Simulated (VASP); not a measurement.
Input of a VASP 6.6.1 run:

INCAR

```
SYSTEM = Al
PREC = Accurate
ENCUT = 520
EDIFF = 1E-6
ISMEAR = 0
SIGMA = 0.1
LREAL = Auto
LASPH = .TRUE.
NELM = 80
ALGO = Normal
ISIF = 2
LWAVE = .FALSE.
LCHARG = .FALSE.
LDIPOL = .TRUE.
IDIPOL = 3
DIPOL = 0.5 0.5 0.470
GGA = PE
IVDW = 12
IBRION = 2
NSW = 90
EDIFFG = -0.02
KPAR = 4
```

File KPOINTS:

```
Automatic mesh
0
G
  5 4 1
  0 0 0
```

POSCAR

```
Al
1.0
    5.6324246406      0.0000000000      0.0000000000
    0.0000000000      7.9654513158      0.0000000000
    0.0000000000      0.0000000000     26.0405308008
Al
25
Selective dynamics
Direct
    0.2500000000      0.2500000000      0.3264142373  F F F
    0.2500000000      0.7500000000      0.3264142373  F F F
    0.7500000000      0.2500000000      0.3264142373  F F F
    0.7500000000      0.7500000000      0.3264142373  F F F
    0.5000000000      0.5000000000      0.3804878724  F F F
    0.5000000000      0.0000000000      0.3804878724  F F F
    0.0000000000      0.5000000000      0.3804878724  F F F
    0.0000000000      0.0000000000      0.3804878724  F F F
    0.7500000000      0.7500000000      0.4345615075  F F F
    0.7500000000      0.2500000000      0.4345615075  F F F
    0.2500000000      0.7500000000      0.4345615075  F F F
    0.2500000000      0.2500000000      0.4345615075  F F F
    0.0000000000      0.0000000000      0.4891298101  T T T
    0.0000000000      0.5000000000      0.4891298101  T T T
    0.5000000000      0.0000000000      0.4891298101  T T T
    0.5000000000      0.5000000000      0.4891298101  T T T
    0.2500000000      0.2500000000      0.5457253398  T T T
    0.2500000000      0.7500000000      0.5457253398  T T T
    0.7500000000      0.2500000000      0.5457253398  T T T
    0.7500000000      0.7500000000      0.5457253398  T T T
    0.5000000000      0.5000000000      0.5967133376  T T T
    0.5000000000      0.0000000000      0.5967133376  T T T
    0.0000000000      0.5000000000      0.5967133376  T T T
    0.0000000000      0.0000000000      0.5967133376  T T T
    0.7500866806      1.2500889791      0.6486437055  T T T
```

Potentials or basis: VASP PAW PBE potentials, release 64 (Al).

Run with:

```console
$ cat potpaw_PBE.64/Al/POTCAR > POTCAR
$ mpirun -np 4 vasp_std > vasp.out
```

Q: Predict the energy gained by relaxing.

A: 4.6 meV/atom.

Q: Predict the dispersion energy per atom.

A: -0.253 eV.

Q: Predict the band gap on the k mesh.

A: Zero (an odd number of electrons rules out a gap without spin polarisation).

Final structure:
```xyz
25
Lattice="5.6324 0.0000 0.0000 0.0000 7.9655 0.0000 0.0000 0.0000 26.0405" Properties=species:S:1:pos:R:3 pbc="T T T"
Al    1.4081    1.9914    8.5000
Al    1.4081    5.9741    8.5000
Al    4.2243    1.9914    8.5000
Al    4.2243    5.9741    8.5000
Al    2.8162    3.9827    9.9081
Al    2.8162    0.0000    9.9081
Al    0.0000    3.9827    9.9081
Al    0.0000    0.0000    9.9081
Al    4.2243    5.9741   11.3162
Al    4.2243    1.9914   11.3162
Al    1.4081    5.9741   11.3162
Al    1.4081    1.9914   11.3162
Al    5.6244    7.9209   12.7735
Al    5.6244    4.0273   12.7734
Al    2.8243    7.9209   12.7734
Al    2.8243    4.0274   12.7734
Al    1.4082    1.9914   14.1689
Al    1.4081    5.9742   14.3253
Al    4.2244    1.9914   14.1091
Al    4.2244    5.9740   14.4110
Al    2.8030    3.9209   15.6465
Al    2.8033    0.0620   15.6466
Al    0.0131    3.9208   15.6465
Al    0.0130    0.0621   15.6466
Al    4.2243    1.9916   16.8944
```

Time and hardware: the PBE+D3(BJ) relaxation behind this (25 atoms in its input) took 21 min of wall time on 4 MPI ranks of Intel Xeon 6975P-C (Granite Rapids). The host was shared with other jobs, which can slow a run.
